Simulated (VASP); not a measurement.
# Al32Co (a cell with a defect) in VASP: single point with PBE

Aim: the single point of Al32Co (a cell with a defect) with PBE.

Program: VASP 6.6.1. These are calculated values, not measurements. Logs are shortened: lines on timing, memory, paths and dates and some standing lists are left out, and cuts for length are marked.

### 1 The cell of the first run

The cell holds a defect, 33 atoms: a = 8.100 Å, b = 8.100 Å, c = 8.100 Å, α = 90.00°, β = 90.00°, γ = 90.00°.

### 2 Single point, PBE, collinear spin, zero start

INCAR

```
  ALGO = Normal
  EDIFF = 1E-6
  ENCUT = 520
  GGA = PE
  ISIF = 2
  ISMEAR = -1
  ISPIN = 2
  LASPH = True
  LCHARG = False
  LMAXMIX = 4
  LORBIT = 11
  LREAL = Auto
  LWAVE = False
  MAGMOM = 0 0 0 0 0 0 0 0 0 0 0 0 0 0 0 0 0 0 0 0 0 0 0 0 0 0 0 0 0 0 0 0 0
  NBANDS = 78
  NELM = 150
  PREC = Accurate
  SIGMA = 0.15
```

KPOINTS

```
k-points
0
Gamma
  2 2 2
```

POSCAR

```
Al32Co
1.0
    8.1000000000      0.0000000000      0.0000000000
    0.0000000000      8.1000000000      0.0000000000
    0.0000000000      0.0000000000      8.1000000000
Al Co
32 1
Direct
    0.5095113580      0.0084516049     -0.0092165432
    0.7469420988      0.2580213580     -0.0025180247
    0.7424816049      0.0041170370      0.2492891358
   -0.0142117284      0.0086885185     -0.0057585185
    0.2452160494      0.2649656790     -0.0159808642
    0.4973582716      0.5051519753      0.0077202469
    0.7471811111      0.7536034568      0.0066071605
    0.2537255556      0.0697517284      0.2122256790
    0.5109269136      0.2658232099      0.2479232099
    0.7463534568      0.5066800000      0.2539897531
    0.4798186420     -0.0090687654      0.4935537037
    0.7483798765      0.2393606173      0.5007181481
    0.7476602469     -0.0019054321      0.7435577778
   -0.0059377778      0.5049312346      0.0063713580
    0.2444965432      0.7625588889      0.0154940741
   -0.0144496296      0.2637619753      0.2469014815
    0.2447359259      0.5104246914      0.2619651852
    0.5028270370      0.7532098765      0.2555255556
    0.0052634568     -0.0083306173      0.4918134568
    0.2460692593      0.2548911111      0.5013808642
    0.5146597531      0.4854724691      0.5105616049
    0.7429440741      0.7481585185      0.5064364198
    0.2453895062     -0.0058112346      0.7520598765
    0.4971418519      0.2431396296      0.7464460494
    0.7478600000      0.4956351852      0.7605369136
   -0.0222348148      0.7520751852      0.2535541975
   -0.0155270370      0.4919992593      0.5100933333
    0.2591360494      0.6987006173      0.5662014815
   -0.0046509877      0.2428913580      0.7453655556
    0.2441370370      0.4838377778      0.7743840741
    0.5100990123      0.7454327160      0.7685160494
   -0.0113876543      0.7452907407      0.7624565432
    0.2366386420      0.8347176543      0.3378574074
```

Potentials or basis: VASP PAW PBE potentials, release 64 (Al, Co).

The run is started by

```
$ cat potpaw_PBE.64/Al/POTCAR potpaw_PBE.64/Co/POTCAR > POTCAR
$ mpirun -np 1 vasp_std > vasp.out
```

OUTCAR:

```text
EDIFF = 1E-6
   ENCUT = 520
   GGA = PE
   ISIF = 2
   ISMEAR = -1
   ISPIN = 2
   LASPH = True
   LORBIT = 11
   LREAL = Auto
   NELM = 150
   PREC = Accurate

 ion  position               nearest neighbor table
   1  0.510  0.008  0.991-  24 2.75  13 2.78   8 2.79  31 2.79   2 2.79   3 2.82   7 2.83  23 2.89
                            15 2.94   9 2.95  18 2.98   5 2.98
   2  0.747  0.258  0.997-  25 2.72   9 2.79   1 2.79  16 2.80   4 2.80  14 2.83   6 2.85  29 2.87
                            24 2.87  10 2.89   3 2.90  13 2.94
   3  0.742  0.004  0.249-  12 2.79  26 2.79  18 2.81   1 2.82   7 2.83   9 2.83   4 2.86  16 2.88
                             2 2.90  19 2.90  11 2.91  22 2.94
   4  0.986  0.009  0.994-  29 2.77   2 2.80  13 2.80   7 2.83   8 2.84  32 2.84   3 2.86  23 2.88
                            15 2.90  16 2.91   5 2.95  26 2.96
   5  0.245  0.265  0.984-   8 2.43  30 2.45  29 2.80  24 2.81  14 2.82   6 2.83  23 2.89   4 2.95
                             1 2.98  16 2.99  17 3.00   9 3.03
   6  0.497  0.505  0.008-  31 2.75   9 2.75  30 2.79   5 2.83  10 2.84  18 2.84   2 2.85  25 2.85
                             7 2.85  17 2.90  15 2.92  24 3.00
   7  0.747  0.754  0.007-  31 2.72  26 2.74  32 2.78  18 2.83   3 2.83   1 2.83   4 2.83  10 2.83
                            14 2.84   6 2.85  25 2.89  13 2.91
   8  0.254  0.070  0.212-  33 2.16   5 2.43   9 2.64  16 2.70  20 2.78   1 2.79   4 2.84  15 2.96
                            11 2.99  19 3.10  18 3.28
   9  0.511  0.266  0.248-   8 2.64  10 2.73   6 2.75  21 2.77   2 2.79  12 2.82   3 2.83  17 2.93
[... 34 lines left out ...]
                            17 2.92   4 2.96  27 2.96
  27  0.984  0.492  0.510-  29 2.78  25 2.79  12 2.80  28 2.82  16 2.82  10 2.84  22 2.85  20 2.86
                            32 2.90  17 2.92  26 2.96  30 3.00
  28  0.259  0.699  0.566-  33 2.16  30 2.43  31 2.64  21 2.73  32 2.73  27 2.82  23 2.83  17 2.90
                            11 3.02  19 3.20  18 3.23
  29  0.995  0.243  0.745-   4 2.77  27 2.78   5 2.80  30 2.82  12 2.82  13 2.82  20 2.84  23 2.86
                            25 2.87   2 2.87  19 2.89  14 3.00
  30  0.244  0.484  0.774-  28 2.43   5 2.45  14 2.77   6 2.79  29 2.82  24 2.84  20 2.89  32 2.96
                            15 2.99  27 3.00  31 3.02  21 3.06
  31  0.510  0.745  0.769-  28 2.64   7 2.72   6 2.75   1 2.79  25 2.79  13 2.82  22 2.84  15 2.94
                            23 2.95  21 2.97  11 3.00  30 3.02
  32  0.989  0.745  0.762-  28 2.73  14 2.77   7 2.78  25 2.81  13 2.83   4 2.84  22 2.87  27 2.90
                            23 2.90  15 2.92  30 2.96  19 2.97
  33  0.237  0.835  0.338-  28 2.16   8 2.16  26 2.30  18 2.35  19 2.59  11 2.66  15 2.68  17 2.70

  LATTYP: Found a simple cubic cell.
 ALAT       =     8.1000000000

  Lattice vectors:

 A1 = (   8.1000000000,   0.0000000000,   0.0000000000)
 A2 = (   0.0000000000,   8.1000000000,   0.0000000000)
 A3 = (   0.0000000000,   0.0000000000,   8.1000000000)

[... 233 lines left out ...]

 E-fermi :   7.9059     XC(G=0): -10.2991

 val. band max:        7.8659303862   @ k =   0.5000   0.0000   0.0000
 cond. band min:       7.9104281132   @ k =   0.5000   0.5000   0.5000
 fundamental gap:      0.0444977270
 Fermi energy:         7.9058565582

 spin component 1

 k-point     1 :       0.0000    0.0000    0.0000
  band No.  band energies     occupation
      1      -3.0159      1.00000
      2      -0.9162      1.00000
      3      -0.8427      1.00000
      4      -0.7883      1.00000
      5      -0.7318      1.00000
      6      -0.7293      1.00000
[... 525 lines left out ...]
     63      11.3525      0.00000
     64      11.3708      0.00000
 Fermi energy:         7.9058565582

 spin component 2

 k-point     1 :       0.0000    0.0000    0.0000
  band No.  band energies     occupation
      1      -3.0159      1.00000
      2      -0.9162      1.00000
      3      -0.8427      1.00000
      4      -0.7883      1.00000
      5      -0.7318      1.00000
      6      -0.7293      1.00000
[... 525 lines left out ...]
     63      11.3525      0.00000
     64      11.3708      0.00000
 [bands above 64 left out]

------------------------ aborting loop because EDIFF is reached ----------------------------------------

  FORCE on cell =-STRESS in cart. coord.  units (eV):
  Direction    XX          YY          ZZ          XY          YZ          ZX
  --------------------------------------------------------------------------------------
  -------------------------------------------------------------------------------------
  Total        6.4161047     10.3780725     10.4335569      0.4111336     -8.9814056      0.6682309
  in kB       19.3431398     31.2875983     31.4548713      1.2394772    -27.0769558      2.0145687
  external PRESSURE =      27.3618698 kB  Pullay stress =       0.0000000 kB

 VOLUME and BASIS-vectors are now :
 -----------------------------------------------------------------------------
  energy-cutoff  :      520.00
  volume of cell :      531.44
      direct lattice vectors                 reciprocal lattice vectors
     8.100000000  0.000000000  0.000000000     0.123456790  0.000000000  0.000000000
     0.000000000  8.100000000  0.000000000     0.000000000  0.123456790  0.000000000
     0.000000000  0.000000000  8.100000000     0.000000000  0.000000000  0.123456790

 POSITION                                       TOTAL-FORCE (eV/Angst)
 -----------------------------------------------------------------------------------
      4.12704      0.06846      8.02535        -0.006737      0.052179      0.042076
      6.05023      2.08997      8.07960        -0.009031      0.031101      0.042794
      6.01410      0.03335      2.01924         0.014121      0.037951      0.000315
      7.98488      0.07038      8.05336        -0.017452      0.038302      0.048498
      1.98625      2.14622      7.97055         0.010633     -0.105252      0.046293
      4.02860      4.09173      0.06253         0.020656     -0.056364     -0.047815
[... 25 lines left out ...]
      8.00776      6.03685      6.17590         0.015560      0.032491      0.064592
      1.91677      6.76121      2.73664         0.060308     -0.869260     -0.935158
 -----------------------------------------------------------------------------------
    total drift:                                0.018161     -0.012500     -0.010340

  FREE ENERGIE OF THE ION-ELECTRON SYSTEM (eV)
  ---------------------------------------------------
  free  energy   TOTEN  =      -126.5355351362 eV

  energy  without entropy=     -125.5194629281  energy(sigma->0) =     -126.02749903

 total charge

# of ion       s       p       d       tot
------------------------------------------
    1        0.435   0.343   0.000   0.778
    2        0.430   0.352   0.000   0.782
    3        0.425   0.348   0.000   0.773
    4        0.436   0.335   0.000   0.771
    5        0.439   0.370   0.000   0.809
    6        0.427   0.353   0.000   0.781
[... 25 lines left out ...]
   32        0.432   0.341   0.000   0.773
   33        0.516   0.525   7.583   8.624
--------------------------------------------------
tot         14.331  11.692   7.583  33.606

 magnetization (x)

# of ion       s       p       d       tot
------------------------------------------
    1       -0.000   0.000   0.000   0.000
    2       -0.000   0.000   0.000   0.000
    3        0.000  -0.000   0.000  -0.000
    4       -0.000  -0.000   0.000  -0.000
    5       -0.000  -0.000   0.000  -0.000
    6       -0.000   0.000   0.000   0.000
[... 25 lines left out ...]
   32        0.000  -0.000   0.000  -0.000
   33       -0.000  -0.000   0.000   0.000
--------------------------------------------------
tot         -0.000  -0.000   0.000   0.000
```

Wall time 31 min (1 thread of Intel Xeon Platinum 8259CL at 2.50GHz (Skylake/Cascade Lake), shared host); peak memory 0.89 GiB.

Results:

```yaml
Free_energy: -126.5355 eV
Pressure: 2.7 GPa
Largest_force: 1.278 eV/Å
Net_moment: 0.00 μB per cell
Valence_electrons_inside_the_program's_atomic_spheres: Al 0.78, 0.77, 0.81, 0.85, 0.75, 0.79, 0.76, 0.80 (each value once); Co 8.62
```

Forces in eV/Å, atoms in the order of the input:
```
Al  -0.007  0.052  0.042
Al  -0.009  0.031  0.043
Al   0.014  0.038  0.000
Al  -0.017  0.038  0.048
Al   0.011 -0.105  0.046
Al   0.021 -0.056 -0.048
Al  -0.018 -0.007 -0.059
Al  -0.053  0.183  0.324
Al  -0.039  0.026  0.043
Al  -0.012 -0.076  0.009
Al  -0.204 -0.064 -0.073
Al   0.007 -0.023  0.017
Al   0.008  0.020 -0.020
Al  -0.021 -0.066 -0.046
Al  -0.001  0.076  0.120
Al   0.026  0.035  0.043
Al  -0.003  0.131  0.075
Al   0.302 -0.075 -0.075
Al   0.305 -0.113 -0.094
Al   0.010  0.178  0.086
Al  -0.031  0.064  0.058
Al   0.012  0.007  0.038
Al   0.011  0.090  0.171
Al   0.023 -0.006 -0.015
Al  -0.013  0.036  0.041
Al  -0.268 -0.072 -0.067
Al  -0.015  0.048  0.042
Al  -0.075  0.350  0.191
Al  -0.013 -0.015 -0.018
Al   0.015  0.070 -0.072
Al  -0.040  0.041  0.020
Al   0.016  0.032  0.065
Co   0.060 -0.869 -0.935
```

Levels at points of the mesh, in eV from the Fermi level:
Spin up:
| k point | band 48 | band 49 | band 50 | band 51 | band 52 | band 53 | band 54 | band 55 | band 56 | band 57 |
| --- | --- | --- | --- | --- | --- | --- | --- | --- | --- | --- |
| (0.00, 0.00, 0.00) | -0.29 | -0.23 | -0.08 | 0.13 | 0.21 | 0.36 | 0.37 | 0.60 | 0.73 | 0.93 |
| (0.50, 0.00, 0.00) | -0.69 | -0.52 | -0.24 | -0.17 | -0.07 | -0.05 | -0.04 | 0.20 | 0.35 | 0.46 |
| (0.00, 0.50, 0.00) | -0.68 | -0.39 | -0.29 | -0.19 | -0.17 | -0.12 | 0.01 | 0.11 | 0.34 | 0.40 |
| (0.00, 0.00, 0.50) | -0.69 | -0.40 | -0.27 | -0.19 | -0.17 | -0.12 | 0.01 | 0.10 | 0.34 | 0.39 |
| (0.50, 0.50, 0.00) | -0.82 | -0.64 | -0.31 | -0.17 | -0.10 | 0.18 | 0.86 | 0.96 | 0.99 | 1.06 |
| (0.00, 0.50, 0.50) | -0.96 | -0.70 | -0.33 | -0.26 | -0.17 | 0.57 | 0.96 | 0.96 | 1.02 | 1.07 |
| (0.50, 0.00, 0.50) | -0.84 | -0.65 | -0.30 | -0.18 | -0.11 | 0.17 | 0.86 | 0.95 | 0.98 | 1.07 |
| (0.50, 0.50, 0.50) | -0.61 | -0.60 | -0.57 | -0.51 | -0.50 | -0.44 | -0.41 | -0.40 | -0.37 | -0.18 |
Spin down:
| k point | band 50 | band 51 | band 52 | band 53 | band 54 | band 55 |
| --- | --- | --- | --- | --- | --- | --- |
| (0.00, 0.00, 0.00) | -0.08 | 0.13 | 0.21 | 0.36 | 0.37 | 0.60 |
| (0.50, 0.00, 0.00) | -0.24 | -0.17 | -0.07 | -0.05 | -0.04 | 0.20 |
| (0.00, 0.50, 0.00) | -0.29 | -0.19 | -0.17 | -0.12 | 0.01 | 0.11 |
| (0.00, 0.00, 0.50) | -0.27 | -0.19 | -0.17 | -0.12 | 0.01 | 0.10 |
| (0.50, 0.50, 0.00) | -0.31 | -0.17 | -0.10 | 0.18 | 0.86 | 0.96 |
| (0.00, 0.50, 0.50) | -0.33 | -0.26 | -0.17 | 0.57 | 0.96 | 0.96 |
| (0.50, 0.00, 0.50) | -0.30 | -0.18 | -0.11 | 0.17 | 0.86 | 0.95 |
| (0.50, 0.50, 0.50) | -0.57 | -0.51 | -0.50 | -0.44 | -0.41 | -0.40 |

Caveat: the k points lie up to 0.39 Å⁻¹ apart; no moment was typed at the start, so none could form.
